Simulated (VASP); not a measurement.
Input of a VASP 6.6.1 run:

Contents of INCAR:

```
SYSTEM = SiIrO
PREC = Accurate
ENCUT = 600
EDIFF = 1E-6
ISMEAR = 0
SIGMA = 0.1
LREAL = .FALSE.
LASPH = .TRUE.
NELM = 120
ALGO = Normal
ISIF = 2
LWAVE = .FALSE.
LCHARG = .TRUE.
GGA = PE
LELF = .TRUE.
LVHAR = .TRUE.
NBANDS = 20
GGA_COMPAT = .FALSE.
```

File KPOINTS:

```
Automatic mesh
0
G
  6 4 4
  0 0 0
```

File POSCAR:

```
SiIrO
1.0
    2.6440184630      0.0000000000     -0.2533942610
    0.0000000000      3.3949855488      0.0000000000
   -0.8817215006      0.0000000000      4.7687463197
Si Ir O
1 1 1
Direct
    0.4836568954      0.5000000000      0.3005028538
    0.6476113514      0.0000000000      0.6276196730
    0.8687317533      0.5000000000      0.0718774733
```

Potentials or basis: VASP PAW PBE potentials, release 64 (Si, Ir_sv_GW, O).

Command:

```console
$ cat potpaw_PBE.64/Si/POTCAR potpaw_PBE.64/Ir_sv_GW/POTCAR potpaw_PBE.64/O/POTCAR > POTCAR
$ mpirun -np 1 vasp_std > vasp.out
```

(1) What does it give for the pressure?

(2) Predict the largest force.

Results:

(1) -0.4 GPa.

(2) 0.082 eV/Å.

Caveat: the k points lie up to 0.46 Å⁻¹ apart; an odd number of electrons without spin polarisation forces a metal; a magnetic or distorted state may lie lower.

Time and hardware: the PBE single point behind this (3 atoms in its input) took 17 s of wall time on one MPI rank of Intel Xeon Platinum 8559C (Emerald Rapids). The host was shared, so the time is rough.
